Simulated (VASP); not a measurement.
# Ti2Si in VASP: notebook

The runs below take Ti2Si through single point, relaxation of cell and atoms, with PBE.

Everything below comes from runs of VASP 6.6.1. Logs are shortened: lines on timing, memory, paths and dates and some standing lists are left out, and cuts for length are marked.

### 1 The cell of the first run

Symmetry: P6/mmm, No. 191, hexagonal system. Conventional cell: a = 3.693 Å, b = 3.693 Å, c = 3.666 Å, α = 90.00°, β = 90.00°, γ = 120.00°. Within 2.9 Å of Ti (site symmetry -6m2) lie 3 Ti at 2.13 Å and 6 Si at 2.81 Å. Within 3.7 Å of Si (site symmetry 6/mmm) lie 12 Ti at 2.81 Å and 8 Si at 3.67 to 3.69 Å.

The cell was built from a structure type or drawn by symmetry, and may not be a known phase.

### 2 Single point, PBE

INCAR

```
SYSTEM = Ti2Si
ALGO = Normal
EDIFF = 1E-7
ENCUT = 520
GGA = PE
ISIF = 2
ISMEAR = 0
LASPH = .TRUE.
LCHARG = .TRUE.
LELF = .TRUE.
LREAL = .FALSE.
LVHAR = .TRUE.
LWAVE = .FALSE.
NBANDS = 21
NELM = 100
PREC = Accurate
SIGMA = 0.1
```

KPOINTS

```
k-points
0
G
  6 6 6
  0 0 0
```

POSCAR

```
Ti2Si
1.0
    3.6930359400      0.0000000000      0.0000000000
   -1.8465179700      3.1982629400      0.0000000000
    0.0000000000      0.0000000000      3.6660188500
Ti Si
2 1
Direct
    0.3333333300      0.6666666700      0.5000000000
    0.6666666700      0.3333333300      0.5000000000
    0.0000000000      0.0000000000      0.0000000000
```

Potentials or basis: VASP PAW PBE potentials, release 64 (Ti_sv, Si).

Started as:

```console
cat potpaw_PBE.64/Ti_sv/POTCAR potpaw_PBE.64/Si/POTCAR > POTCAR
mpirun -np 1 vasp_std > vasp.out
```

OUTCAR:

```text
SYSTEM = Ti2Si
   EDIFF = 1E-7
   ENCUT = 520
   GGA = PE
   ISIF = 2
   ISMEAR = 0
   LASPH = .TRUE.
   LREAL = .FALSE.
   NELM = 100
   PREC = Accurate

 ion  position               nearest neighbor table
   1  0.333  0.667  0.500-   2 2.13   2 2.13   2 2.13   3 2.81   3 2.81   3 2.81   3 2.81   3 2.81
                             3 2.81
   2  0.667  0.333  0.500-   1 2.13   1 2.13   1 2.13   3 2.81   3 2.81   3 2.81   3 2.81   3 2.81
                             3 2.81
   3  0.000  0.000  0.000-   1 2.81   2 2.81   1 2.81   2 2.81   1 2.81   1 2.81   2 2.81   2 2.81
                             2 2.81   2 2.81   1 2.81   1 2.81

  LATTYP: Found a hexagonal cell.
 ALAT       =     3.6930359400
 C/A-ratio  =     0.9926843144

  Lattice vectors:

 A1 = (   3.6930359400,   0.0000000000,   0.0000000000)
 A2 = (  -1.8465179700,   3.1982629400,   0.0000000000)
 A3 = (   0.0000000000,   0.0000000000,   3.6660188500)

Analysis of symmetry for initial positions (statically):
=====================================================================
 Subroutine PRICEL returns:
 Original cell was already a primitive cell.

 Routine SETGRP: Setting up the symmetry group for a
 hexagonal supercell.

 Subroutine GETGRP returns: Found 24 space group operations
 (whereof 24 operations were pure point group operations)
 out of a pool of 24 trial point group operations.

The static configuration has the point symmetry D_6h.

Analysis of symmetry for dynamics (positions and initial velocities):
=====================================================================
 Subroutine PRICEL returns:
 Original cell was already a primitive cell.

 Routine SETGRP: Setting up the symmetry group for a
 hexagonal supercell.

 Subroutine GETGRP returns: Found 24 space group operations
 (whereof 24 operations were pure point group operations)
 out of a pool of 24 trial point group operations.

The dynamic configuration has the point symmetry D_6h.

 Subroutine INISYM returns: Found 24 space group operations
 (whereof 24 operations are pure point group operations),
 and found     1 'primitive' translations

----------------------------------------------------------------------------------------

                                     Primitive cell

  volume of cell :      43.3004

  direct lattice vectors                    reciprocal lattice vectors
[... 81 lines left out ...]
   ISTART =      0    job   : 0-new  1-cont  2-samecut
   ICHARG =      2    charge: 1-file 2-atom 10-const
   ISPIN  =      1    spin polarized calculation?
   LNONCOLLINEAR =      F non collinear calculations
   LSORBIT =      F    spin-orbit coupling
   LASPH  =      T    aspherical Exc in radial PAW
   ENCUT  =  520.0 eV  38.22 Ry    6.18 a.u.   6.87  6.87  6.82*2*pi/ulx,y,z
   NELM   =    100;   NELMIN=  2; NELMDL= -5     # of ELM steps
   EDIFF  = 0.1E-06   stopping-criterion for ELM
   LREAL  =      F    real-space projection
   EDIFFG = 0.1E-05   stopping-criterion for IOM
   NSW    =      0    number of steps for IOM
   IBRION =     -1    ionic relax: 0-MD 1-quasi-New 2-CG
   NFREE  =      0    steps in history (QN), initial steepest desc. (CG)
   ISIF   =      2    stress and relaxation
   ISYM   =      2    0-nonsym 1-usesym 2-fastsym
   POTIM  = 0.5000    time-step for ionic-motion
   TEBEG  =    0.0;   TEEND  =   0.0 temperature during run
   PSTRESS=    0.0 pullay stress
   NELECT =      28.0000    total number of electrons
   NUPDOWN=      -1.0000    fix difference up-down
   EMIN   =  10.00;   EMAX   =-10.00  energy-range for DOS
   EFERMI =   0.00;   METHOD = LEGACY
   ISMEAR =     0;   SIGMA  =   0.10  broadening in eV -4-tet -1-fermi 0-gaus
   EFERMI_NEDOS =   21; number of points for ismear=-14 and -15
   IALGO  =     38    algorithm
   IMIX   =      4    mixing-type and parameters
     AMIX     =   0.40;   BMIX     =  1.00
     AMIX_MAG =   1.60;   BMIX_MAG =  1.00
  volume/ion in A,a.u.               =      14.43        97.40
  Fermi-wavevector in a.u.,A,eV,Ry     =   1.415674  2.675237 27.267898  2.004134
  Thomas-Fermi vector in A             =   2.537088
   LORBIT       =      0    0 simple, 1 ext, 2 COOP (PROOUT), +10 PAW based schemes
   GGA     = PE    functional components
   LHFCALC =     F    Hartree Fock is set to
   AEXX    =    0.0000 exact exchange contribution
   IVDW    =     0    specifies the selected vdW correction
   LEPSILON=     F    determine dielectric tensor
   LRPA    =     F    only Hartree local field effects (RPA)
 non-spin polarized calculation
 Gauss-broadening in eV      SIGMA  =   0.10
  energy-cutoff  :      520.00
  volume of cell :       43.30
 maximum number of plane-waves:      1188
 NGX is ok and might be reduce to    28
   NGX = 13   NGY = 13   NGZ = 13

 number of electron      27.9999991 magnetization

 Free energy of the ion-electron system (eV)
  ---------------------------------------------------
  ext. energy  EPLUGINS =         0.00000000
  ---------------------------------------------------
  free energy    TOTEN  =       -18.40720111 eV

  energy without entropy =      -18.39911787  energy(sigma->0) =      -18.40315949

 E-fermi :  10.2169     XC(G=0): -11.8260

 val. band max:       10.1527021543   @ k =   0.0000   0.0000   0.1667
 cond. band min:      10.2293353523   @ k =   0.1667   0.1667   0.0000
 fundamental gap:      0.0766331981
 Fermi energy:        10.2169252158

 k-point     1 :       0.0000    0.0000    0.0000
  band No.  band energies     occupation
      1     -46.5256      2.00000
      2     -45.1369      2.00000
      3     -23.5592      2.00000
      4     -23.5592      2.00000
      5     -22.7329      2.00000
      6     -21.8111      2.00000
[... 565 lines left out ...]
     20      13.9718      0.00000
     21      14.1141      0.00000

 [... further k-points ...]
[... 5 lines left out ...]
  --------------------------------------------------------------------------------------
  -------------------------------------------------------------------------------------
  Total       10.7186297     10.7186297     -6.1820929      0.0000000      0.0000000      0.0000000
  in kB      396.6043359    396.6043356   -228.7461110      0.0000000      0.0000000      0.0000000
  external PRESSURE =     188.1541869 kB  Pullay stress =       0.0000000 kB

 VOLUME and BASIS-vectors are now :
 -----------------------------------------------------------------------------
  energy-cutoff  :      520.00
  volume of cell :       43.30
      direct lattice vectors                 reciprocal lattice vectors
     3.693035940  0.000000000  0.000000000     0.270779926  0.156334863  0.000000000
    -1.846517970  3.198262940  0.000000000     0.000000000  0.312669727  0.000000000
     0.000000000  0.000000000  3.666018850     0.000000000  0.000000000  0.272775466

 POSITION                                       TOTAL-FORCE (eV/Angst)
 -----------------------------------------------------------------------------------
     -0.00000      2.13218      1.83301        -0.000000      0.000000      0.000000
      1.84652      1.06609      1.83301         0.000000      0.000000     -0.000000
      0.00000      0.00000      0.00000        -0.000000      0.000000      0.000000
 -----------------------------------------------------------------------------------
    total drift:                                0.000000      0.000000      0.000000

  FREE ENERGIE OF THE ION-ELECTRON SYSTEM (eV)
  ---------------------------------------------------
  free  energy   TOTEN  =       -18.4072011097 eV

  energy  without entropy=      -18.3991178736  energy(sigma->0) =      -18.40315949
```

Run time: 27 s. Hardware: 1 thread of Intel Xeon Platinum 8259CL at 2.50GHz (Skylake/Cascade Lake), shared host; peak memory 0.16 GiB.

Results:

```yaml
Free_energy: -18.4072 eV
Pressure: 18.8 GPa
Band_gap_on_the_k_mesh: zero (bands 14 and 15 overlap by 1.10 eV)
```

Stress tensor (GPa, compression positive):
```
 39.66   0.00   0.00
  0.00  39.66   0.00
  0.00   0.00 -22.87
```

Caveat: the cell stands under pressure.

### 3 Single point, PBE

This run uses another cell than the first one, of 14.82 Å³/atom.

INCAR

```
  ALGO = Fast
  EDIFF = 1E-6
  ENCUT = 520
  GGA = PE
  ISIF = 2
  ISMEAR = 0
  LASPH = T
  LCHARG = F
  LREAL = F
  LWAVE = F
  NBANDS = 21
  NELM = 60
  PREC = Accurate
  SIGMA = 0.1
```

KPOINTS

```
k-points
0
Gamma
  6 6 6
```

POSCAR

```
Ti2Si
1.0
    4.4014950222      0.0000000000      0.0000000000
   -2.2007475111      3.8118065039      0.0000000000
    0.0000000000      0.0000000000      2.6500265537
Ti Si
2 1
Direct
    0.3333333333      0.6666666667      0.5000000000
    0.6666666667      0.3333333333      0.5000000000
    0.0000000000      0.0000000000      0.0000000000
```

Potentials or basis: VASP PAW PBE potentials, release 64 (Ti_sv, Si).

Started as:

```console
cat potpaw_PBE.64/Ti_sv/POTCAR potpaw_PBE.64/Si/POTCAR > POTCAR
mpirun -np 1 vasp_std > vasp.out
```

It took 50 s on 1 thread of Intel Xeon Platinum 8259CL at 2.50GHz (Skylake/Cascade Lake), shared host; peak memory 0.17 GiB.

Results (log left out):

* Free energy: -21.7404 eV
* Pressure: -0.1 GPa
* Band gap on the k mesh: zero (bands 14 and 15 overlap by 0.55 eV)

Levels at points of the mesh, in eV from the Fermi level:
| k point | band 12 | band 13 | band 14 | band 15 | band 16 | band 17 |
| --- | --- | --- | --- | --- | --- | --- |
| (0.00, 0.00, 0.00) | -2.06 | -0.29 | 0.13 | 0.13 | 1.89 | 2.26 |
| (0.50, 0.00, 0.00) | -2.27 | -0.84 | -0.44 | -0.28 | 1.98 | 2.15 |
| (0.00, 0.00, 0.50) | -1.97 | -0.98 | -0.98 | 0.01 | 0.01 | 1.40 |
| (0.50, 0.00, 0.50) | -2.50 | -0.73 | -0.07 | 0.13 | 1.48 | 1.63 |

Caveat: the k points lie up to 0.40 Å⁻¹ apart, too coarse for converged energies and pressures of a metal.

### 4 Relaxation of cell and atoms, PBE

INCAR

```
PREC = Accurate
ENCUT = 600
EDIFF = 1E-6
ISMEAR = 0
SIGMA = 0.1
LREAL = False
LASPH = True
NELM = 80
ALGO = Normal
ISIF = 3
LWAVE = False
LCHARG = False
GGA = PE
IBRION = 2
NSW = 90
EDIFFG = -0.04
```

KPOINTS

```
Automatic mesh
0
Gamma
  6 6 6
```

POSCAR

```
Ti2Si
1.0
    3.6930359400      0.0000000000      0.0000000000
   -1.8465179700      3.1982629400      0.0000000000
    0.0000000000      0.0000000000      3.6660188500
Ti Si
2 1
Direct
    0.3333333300      0.6666666700      0.5000000000
    0.6666666700      0.3333333300      0.5000000000
    0.0000000000      0.0000000000      0.0000000000
```

Started as:

```console
cat potpaw_PBE.64/Ti_sv/POTCAR potpaw_PBE.64/Si/POTCAR > POTCAR
mpirun -np 1 vasp_std > vasp.out
```

Run time: 3.2 min. Hardware: 1 thread of Intel Xeon Platinum 8259CL at 2.50GHz (Skylake/Cascade Lake), shared host; peak memory 0.18 GiB.

The run converged. Its results:

* Free energy: -21.7337 eV
* Relaxed volume: 14.77 Å³/atom
* Relaxed cell: a = 4.398 Å, b = 4.398 Å, c = 2.646 Å, α = 90.00°, β = 90.00°, γ = 120.00°
* Space group after relaxing (to 0.1 Å): P6/mmm (No. 191)
* Energy gained by relaxing: 1108.7 meV/atom
* Ionic steps: 8
* Pressure after relaxing: 0.1 GPa
* Band gap on the k mesh: zero (bands 14 and 15 overlap by 0.55 eV)

Stress tensor (GPa, compression positive):
```
0.01 0.00 0.00
0.00 0.01 0.00
0.00 0.00 0.36
```

Step by step:
| step | energy change (eV) | largest force (eV/Å) | pressure (GPa) | volume (Å³) |
| --- | --- | --- | --- | --- |
| 1 | 0.0000 | 0.0000 | 18.75 | 43.30 |
| 2 | -2.1439 | 0.0000 | -12.21 | 53.56 |
| 3 | -2.1742 | 0.0000 | -13.75 | 54.42 |
| 4 | -3.2961 | 0.0000 | -4.90 | 46.28 |
| 5 | -3.3067 | 0.0000 | -3.41 | 45.71 |
| 6 | -3.3071 | 0.0000 | -2.90 | 45.53 |
| 7 | -3.3246 | 0.0000 | 1.12 | 43.97 |
| 8 | -3.3262 | 0.0000 | 0.13 | 44.31 |

Final structure:
```
Ti Si
1.0
     4.39780    0.00000    0.00000
    -2.19890    3.80861    0.00000
     0.00000    0.00000    2.64566
Ti Si
2 1
Direct
  0.33333 0.66667 0.50000
  0.66667 0.33333 0.50000
  0.00000 0.00000 0.00000
```

Levels at points of the mesh, in eV from the Fermi level:
| k point | band 11 | band 12 | band 13 | band 14 | band 15 | band 16 | band 17 | band 18 |
| --- | --- | --- | --- | --- | --- | --- | --- | --- |
| (0.00, 0.00, 0.00) | -3.60 | -2.06 | -0.29 | 0.13 | 0.13 | 1.90 | 2.27 | 2.27 |
| (0.50, 0.00, 0.00) | -3.03 | -2.27 | -0.85 | -0.45 | -0.27 | 2.00 | 2.16 | 2.18 |
| (0.00, 0.00, 0.50) | -1.98 | -1.98 | -0.99 | -0.99 | 0.01 | 0.01 | 1.41 | 1.41 |
| (0.50, 0.00, 0.50) | -3.43 | -2.50 | -0.72 | -0.07 | 0.13 | 1.49 | 1.63 | 2.94 |

Caveat: a cell axis changed by over 15 % at a fixed basis, so the end point is rough.

### 5 Single point, PBE

INCAR

```
SYSTEM = Ti2Si
PREC = Accurate
ENCUT = 520
EDIFF = 1E-6
ISMEAR = 0
SIGMA = 0.2
LREAL = .FALSE.
LASPH = .TRUE.
NELM = 100
ALGO = Fast
ISIF = 2
LWAVE = .FALSE.
LCHARG = .FALSE.
GGA = PE
NBANDS = 37
```

KPOINTS

```
regular mesh
0
G
  8 6 4
  0 0 0
```

POSCAR

```
Ti2Si
1.0
   -0.0029222014      0.0000323928      2.6538961807
    4.4114406982     -0.0000929829     -0.0047281907
   -0.0003919829      7.6192152156      0.0002085536
Ti Si
4 2
Direct
    0.5345527734      0.9997006935      0.3325872238
    0.4654602891      0.5003705671      0.8325887210
    0.5295809950      0.4996586255      0.1674466934
    0.4704439648      1.0002724152      0.6674398432
   -0.0003625785     -0.0000062772     -0.0000285158
    0.0003245562      0.5000039757      0.4999660343
```

Started as:

```console
cat potpaw_PBE.64/Ti_sv/POTCAR potpaw_PBE.64/Si/POTCAR > POTCAR
mpirun -np 1 vasp_std > vasp.out
```

It took 16 min on 1 thread of Intel Xeon Platinum 8259CL at 2.50GHz (Skylake/Cascade Lake), shared host; peak memory 0.37 GiB.

The run converged. Its results:

| Item | Value |
| --- | --- |
| Free energy | -43.5281 eV |
| Pressure | -0.1 GPa |
| Largest force | 0.006 eV/Å |
| Band gap on the k mesh | zero (bands 28 and 29 overlap by 0.59 eV) |

Forces in eV/Å, atoms in the order of the input:
```
Ti   0.002  0.005 -0.001
Ti  -0.003  0.005  0.001
Ti   0.001 -0.006  0.000
Ti   0.000 -0.006  0.000
Si   0.000  0.000 -0.001
Si   0.000  0.001  0.001
```

Levels at points of the mesh, in eV from the Fermi level:
| k point | band 26 | band 27 | band 28 | band 29 | band 30 | band 31 |
| --- | --- | --- | --- | --- | --- | --- |
| (0.00, 0.00, 0.00) | -0.38 | -0.29 | -0.25 | 0.12 | 0.14 | 1.90 |
| (0.50, 0.00, 0.00) | -0.93 | -0.70 | -0.06 | 0.00 | 0.01 | 0.30 |
| (0.00, 0.50, 0.00) | -0.89 | -0.47 | -0.47 | -0.27 | -0.27 | 1.08 |
| (0.50, 0.50, 0.00) | -0.80 | 0.31 | 0.31 | 0.88 | 0.88 | 1.17 |
| (0.00, 0.00, 0.50) | -1.26 | -0.07 | -0.07 | 0.01 | 0.01 | 2.10 |
| (0.50, 0.00, 0.50) | -0.94 | 0.00 | 0.00 | 0.57 | 0.57 | 0.71 |
| (0.00, 0.50, 0.50) | -0.80 | -0.44 | -0.44 | -0.28 | -0.28 | 2.01 |
| (0.50, 0.50, 0.50) | -0.73 | -0.09 | -0.09 | 0.12 | 0.12 | 1.44 |

### 6 The runs side by side

```csv
task,cell,k mesh,cutoff (eV),smearing,gap on the mesh (eV),pressure (GPa)
single point,"a = 3.693, b = 3.693, c = 3.666 Å, angles 90.0, 90.0, 120.0°, 3 atoms, atomic positions A",6 × 6 × 6,520,gaussian 0.1 eV,none,18.8
single point,"a = 4.401, b = 4.401, c = 2.650 Å, angles 90.0, 90.0, 120.0°, 3 atoms, atomic positions A",6 × 6 × 6,520,gaussian 0.1 eV,none,-0.1
relaxation of cell and atoms,"relaxed from a = 3.693, b = 3.693, c = 3.666 Å, angles 90.0, 90.0, 120.0°, 3 atoms, atomic positions A",6 × 6 × 6,600,gaussian 0.1 eV,none,0.1
single point,"a = 2.654, b = 4.411, c = 7.619 Å, angles 90.0, 90.0, 90.1°, 6 atoms, atomic positions B",8 × 6 × 4,520,gaussian 0.2 eV,none,-0.1
```

Alike in all rows: level PBE; potentials or basis VASP PAW PBE potentials, release 64 (Ti_sv, Si); no spin polarisation.

Caveats: some runs use coarse meshes; the cell stands under pressure (at least some runs); a cell axis changed by over 15 % at a fixed basis, so the end point is rough (at least some runs).

Absolute energies hang on the potentials; compare differences alone.
